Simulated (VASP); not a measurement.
# MoS2 in VASP: single point with PBEsol+D3(BJ)

Aim: the single point of MoS2 with PBEsol+D3(BJ).

Program: VASP 6.6.1. These are calculated values, not measurements. Logs are shortened: lines on timing, memory, paths and dates and some standing lists are left out, and cuts for length are marked.

## 1. The cell of the first run

The cell holds a slab with vacuum, 3 atoms: a = 3.149 Å, b = 3.149 Å, c = 24.520 Å, α = 90.00°, β = 90.00°, γ = 120.00°.

## 2. Single point, PBEsol+D3(BJ)

The input, INCAR:

```
PREC = Accurate
ENCUT = 400
EDIFF = 1E-6
ISMEAR = 0
SIGMA = 0.04
LREAL = False
LASPH = True
NELM = 120
ALGO = Normal
ISIF = 2
LWAVE = False
LCHARG = True
LDIPOL = True
IDIPOL = 3
DIPOL = 0.5 0.5 0.376
GGA = PS
IVDW = 12
LELF = True
LVHAR = True
LVACPOTAV = True
NBANDS = 20
GGA_COMPAT = False
NELMDL = -8
```

The input, KPOINTS:

```
regular mesh
0
Gamma
  12 12 1
```

The input, POSCAR:

```
MoS2
1.0
    3.1489956712      0.0000000000      0.0000000000
   -1.5744978356      2.7271102477      0.0000000000
    0.0000000000      0.0000000000     24.5200000000
S Mo
2 1
Direct
    0.6666666667      0.3333333333      0.3122438330
    0.6666666667      0.3333333333      0.4387100592
    0.3333333333      0.6666666667      0.3755798304
```

Potentials or basis: VASP PAW PBE potentials, release 64 (S, Mo_sv).

Started as:

```console
$ cat potpaw_PBE.64/S/POTCAR potpaw_PBE.64/Mo_sv/POTCAR > POTCAR
$ mpirun -np 1 vasp_std > vasp.out
```

OUTCAR:

```text
PREC = Accurate
   ENCUT = 400
   EDIFF = 1E-6
   ISMEAR = 0
   LREAL = False
   LASPH = True
   NELM = 120
   ISIF = 2
   GGA = PS
   IVDW = 12
   NELMDL = -8
 IVDW          = 12

 ion  position               nearest neighbor table
   1  0.667  0.333  0.312-   3 2.39   3 2.39   3 2.39
   2  0.667  0.333  0.439-   3 2.39   3 2.39   3 2.39
   3  0.333  0.667  0.376-   2 2.39   2 2.39   2 2.39   1 2.39   1 2.39   1 2.39

  LATTYP: Found a hexagonal cell.
 ALAT       =     3.1489956712
 C/A-ratio  =     7.7866096242

  Lattice vectors:

 A1 = (   3.1489956712,   0.0000000000,   0.0000000000)
 A2 = (  -1.5744978356,   2.7271102477,   0.0000000000)
 A3 = (   0.0000000000,   0.0000000000,  24.5200000000)

Analysis of symmetry for initial positions (statically):
=====================================================================
 Subroutine PRICEL returns:
 Original cell was already a primitive cell.

 Routine SETGRP: Setting up the symmetry group for a
 hexagonal supercell.

 Subroutine GETGRP returns: Found  6 space group operations
 (whereof  6 operations were pure point group operations)
 out of a pool of 24 trial point group operations.

The static configuration has the point symmetry C_3v.

Analysis of symmetry for dynamics (positions and initial velocities):
=====================================================================
 Subroutine PRICEL returns:
 Original cell was already a primitive cell.

 Routine SETGRP: Setting up the symmetry group for a
 hexagonal supercell.

 Subroutine GETGRP returns: Found  6 space group operations
 (whereof  6 operations were pure point group operations)
 out of a pool of 24 trial point group operations.

The dynamic configuration has the point symmetry C_3v.

 Subroutine INISYM returns: Found  6 space group operations
 (whereof  6 operations are pure point group operations),
 and found     1 'primitive' translations

----------------------------------------------------------------------------------------

                                     Primitive cell

  volume of cell :     210.5694

  direct lattice vectors                    reciprocal lattice vectors
     3.148995671  0.000000000  0.000000000     0.317561567  0.183344256  0.000000000
    -1.574497836  2.727110248  0.000000000     0.000000000  0.366688512  0.000000000
     0.000000000  0.000000000 24.520000000     0.000000000  0.000000000  0.040783034

  length of vectors
     3.148995671  3.148995671 24.520000000     0.366688512  0.366688512  0.040783034

  position of ions in fractional coordinates (direct lattice)
     0.666666667  0.333333333  0.312243833
     0.666666667  0.333333333  0.438710059
     0.333333333  0.666666667  0.375579830

  ion indices of the primitive-cell ions
   primitive index   ion index
                 1           1
                 2           2
                 3           3

----------------------------------------------------------------------------------------

 KPOINTS: regular mesh

Automatic generation of k-mesh.
 Grid dimensions read from file:
 generate k-points for:   12   12    1

 Generating k-lattice:

  Cartesian coordinates                     Fractional coordinates (reciprocal lattice)
     0.026463464  0.015278688  0.000000000     0.083333333  0.000000000  0.000000000
     0.000000000  0.030557376  0.000000000     0.000000000  0.083333333  0.000000000
     0.000000000  0.000000000  0.040783034     0.000000000  0.000000000  1.000000000

  Length of vectors
     0.030557376  0.030557376  0.040783034

  Shift w.r.t. Gamma in fractional coordinates (k-lattice)
     0.000000000  0.000000000  0.000000000

 Subroutine IBZKPT returns following result:
 ===========================================

 Found     19 irreducible k-points:

 Following reciprocal coordinates:
            Coordinates               Weight
  0.000000  0.000000  0.000000      1.000000
  0.083333 -0.000000  0.000000      6.000000
  0.166667  0.000000  0.000000      6.000000
  0.250000  0.000000  0.000000      6.000000
  0.333333  0.000000  0.000000      6.000000
  0.416667  0.000000  0.000000      6.000000
[... 11 lines left out ...]
  0.333333  0.250000  0.000000     12.000000
  0.333333  0.333333  0.000000      2.000000
   k-points           NKPTS =     19   k-points in BZ     NKDIM =     19   number of bands    NBANDS=     20
   number of dos      NEDOS =    301   number of ions     NIONS =      3
   total plane-waves  NPLWV =  92160
   dimension x,y,z NGX =    24 NGY =   24 NGZ =  160
   dimension x,y,z NGXF=    48 NGYF=   48 NGZF=  320
   ions per type =               2   1
   NGX,Y,Z   is equivalent  to a cutoff of  12.67, 12.67, 10.85 a.u.
   NGXF,Y,Z  is equivalent  to a cutoff of  25.34, 25.34, 21.70 a.u.
 SYSTEM =  unknown system
   PREC   = accura    normal or accurate (medium, high low for compatibility)
   ISTART =      0    job   : 0-new  1-cont  2-samecut
   ICHARG =      2    charge: 1-file 2-atom 10-const
   ISPIN  =      1    spin polarized calculation?
   LNONCOLLINEAR =      F non collinear calculations
   LSORBIT =      F    spin-orbit coupling
   LASPH  =      T    aspherical Exc in radial PAW
   ENCUT  =  400.0 eV  29.40 Ry    5.42 a.u.   5.14  5.14 39.99*2*pi/ulx,y,z
   NELM   =    120;   NELMIN=  2; NELMDL= -8     # of ELM steps
   EDIFF  = 0.1E-05   stopping-criterion for ELM
   LREAL  =      F    real-space projection
   EDIFFG = 0.1E-04   stopping-criterion for IOM
   NSW    =      0    number of steps for IOM
   IBRION =     -1    ionic relax: 0-MD 1-quasi-New 2-CG
   NFREE  =      0    steps in history (QN), initial steepest desc. (CG)
   ISIF   =      2    stress and relaxation
   ISYM   =      2    0-nonsym 1-usesym 2-fastsym
   POTIM  = 0.5000    time-step for ionic-motion
   TEBEG  =    0.0;   TEEND  =   0.0 temperature during run
   PSTRESS=    0.0 pullay stress
   NELECT =      26.0000    total number of electrons
   NUPDOWN=      -1.0000    fix difference up-down
   EMIN   =  10.00;   EMAX   =-10.00  energy-range for DOS
   EFERMI =   0.00;   METHOD = LEGACY
   ISMEAR =     0;   SIGMA  =   0.04  broadening in eV -4-tet -1-fermi 0-gaus
   EFERMI_NEDOS =   21; number of points for ismear=-14 and -15
   IALGO  =     38    algorithm
   IMIX   =      4    mixing-type and parameters
     AMIX     =   0.40;   BMIX     =  1.00
     AMIX_MAG =   1.60;   BMIX_MAG =  1.00
  volume/ion in A,a.u.               =      70.19       473.66
  Fermi-wavevector in a.u.,A,eV,Ry     =   0.815206  1.540517  9.041906  0.664561
  Thomas-Fermi vector in A             =   1.925252
   LORBIT       =      0    0 simple, 1 ext, 2 COOP (PROOUT), +10 PAW based schemes
   GGA     = PS    functional components
   LHFCALC =     F    Hartree Fock is set to
   AEXX    =    0.0000 exact exchange contribution
   IVDW    =    12    specifies the selected vdW correction
   LEPSILON=     F    determine dielectric tensor
   LRPA    =     F    only Hartree local field effects (RPA)
 non-spin polarized calculation
 Gauss-broadening in eV      SIGMA  =   0.04
  energy-cutoff  :      400.00
  volume of cell :      210.57
 maximum number of plane-waves:      3854
 NGX is ok and might be reduce to    24
   NGX = 11   NGY = 11   NGZ = 79

 dipolmoment           0.000000      0.000000     -0.000070 electrons x Angstroem

 number of electron      26.0000000 magnetization

 dipolmoment           0.000000      0.000000      0.000202 electrons x Angstroem

 Free energy of the ion-electron system (eV)
  ---------------------------------------------------
  ext. energy  EPLUGINS =         0.00000000
  ---------------------------------------------------
  free energy    TOTEN  =       -23.42177359 eV

  energy without entropy =      -23.42177359  energy(sigma->0) =      -23.42177359

 E-fermi :  -2.4017     XC(G=0):  -3.1634

 val. band max:       -2.7351006951   @ k =   0.3333   0.3333   0.0000
 cond. band min:      -0.9650479547   @ k =   0.3333   0.3333   0.0000
 fundamental gap:      1.7700527405
 Fermi energy:        -2.4017327854

 k-point     1 :       0.0000    0.0000    0.0000
  band No.  band energies     occupation
      1     -63.4237      2.00000
      2     -37.6349      2.00000
      3     -37.3825      2.00000
      4     -37.3825      2.00000
      5     -16.9391      2.00000
      6     -15.5556      2.00000
[... 12 lines left out ...]
     19       2.9478      0.00000
     20       3.3792      0.00000

 k-point     2 :       0.0833   -0.0000    0.0000
  band No.  band energies     occupation
      1     -63.4208      2.00000
      2     -37.6291      2.00000
      3     -37.4116      2.00000
      4     -37.3891      2.00000
      5     -16.8302      2.00000
      6     -15.5121      2.00000
[... 12 lines left out ...]
     19       3.0865      0.00000
     20       3.5571      0.00000

 k-point     3 :       0.1667    0.0000    0.0000
  band No.  band energies     occupation
      1     -63.4127      2.00000
      2     -37.6134      2.00000
      3     -37.4909      2.00000
      4     -37.4070      2.00000
      5     -16.5204      2.00000
      6     -15.3885      2.00000
[... 12 lines left out ...]
     19       3.4918      0.00000
     20       3.9839      0.00000

 k-point     4 :       0.2500    0.0000    0.0000
  band No.  band energies     occupation
      1     -63.4017      2.00000
      2     -37.5978      2.00000
      3     -37.5917      2.00000
      4     -37.4316      2.00000
      5     -16.0610      2.00000
      6     -15.2067      2.00000
[... 314 lines left out ...]
 k-point    18 :       0.3333    0.2500    0.0000
  band No.  band energies     occupation
      1     -63.3756      2.00000
      2     -37.7336      2.00000
      3     -37.6033      2.00000
      4     -37.5403      2.00000
      5     -14.7301      2.00000
      6     -14.6519      2.00000
[... 12 lines left out ...]
     19       5.5693      0.00000
     20       6.6551      0.00000

 k-point    19 :       0.3333    0.3333    0.0000
  band No.  band energies     occupation
      1     -63.3741      2.00000
      2     -37.7023      2.00000
      3     -37.6525      2.00000
      4     -37.5374      2.00000
      5     -14.6455      2.00000
      6     -14.6075      2.00000
[... 12 lines left out ...]
     19       4.9338      0.00000
     20       6.9491      0.00000

------------------------ aborting loop because EDIFF is reached ----------------------------------------

 Edisp (eV)   -0.73569

 E8    (eV) :    -0.4823

  FORCE on cell =-STRESS in cart. coord.  units (eV):
  Direction    XX          YY          ZZ          XY          YZ          ZX
  --------------------------------------------------------------------------------------
  -------------------------------------------------------------------------------------
  Total      -0.98853    -0.98853     0.03851     0.00000     0.00000    -0.00000
  in kB      -7.52155    -7.52155     0.29302     0.00000     0.00000    -0.00000
  external pressure =       -4.92 kB  Pullay stress =        0.00 kB

 VOLUME and BASIS-vectors are now :
 -----------------------------------------------------------------------------
  energy-cutoff  :      400.00
  volume of cell :      210.57
      direct lattice vectors                 reciprocal lattice vectors
     3.148995671  0.000000000  0.000000000     0.317561567  0.183344256  0.000000000
    -1.574497836  2.727110248  0.000000000     0.000000000  0.366688512  0.000000000
     0.000000000  0.000000000 24.520000000     0.000000000  0.000000000  0.040783034

 POSITION                                       TOTAL-FORCE (eV/Angst)
 -----------------------------------------------------------------------------------
      1.57450      0.90904      7.65622         0.000000     -0.000000     -0.009670
      1.57450      0.90904     10.75717        -0.000000     -0.000000      0.089830
     -0.00000      1.81807      9.20922         0.000000      0.000000     -0.080160
 -----------------------------------------------------------------------------------
    total drift:                                0.000000      0.000000     -0.000180

  FREE ENERGIE OF THE ION-ELECTRON SYSTEM (eV)
  ---------------------------------------------------
  free  energy   TOTEN  =       -24.1574663184 eV

  energy  without entropy=      -24.1574663184  energy(sigma->0) =      -24.15746632

 vacuum level on the upper side and lower side of the slab         3.230         3.226
```

Wall time 96 s (1 thread of Intel Xeon 8481C, shared host); peak memory 0.29 GiB.

What came out:

- Free energy: -24.1575 eV
- Largest force: 0.090 eV/Å
- Band gap on the k mesh: 1.77 eV
- Dispersion energy per atom: -0.245 eV

Forces in eV/Å, atoms in the order of the input:
```
S    0.000  0.000 -0.010
S    0.000  0.000  0.090
Mo   0.000  0.000 -0.080
```

Caveat: the PAW data sets were made with another functional, which shifts forces and pressure a little.
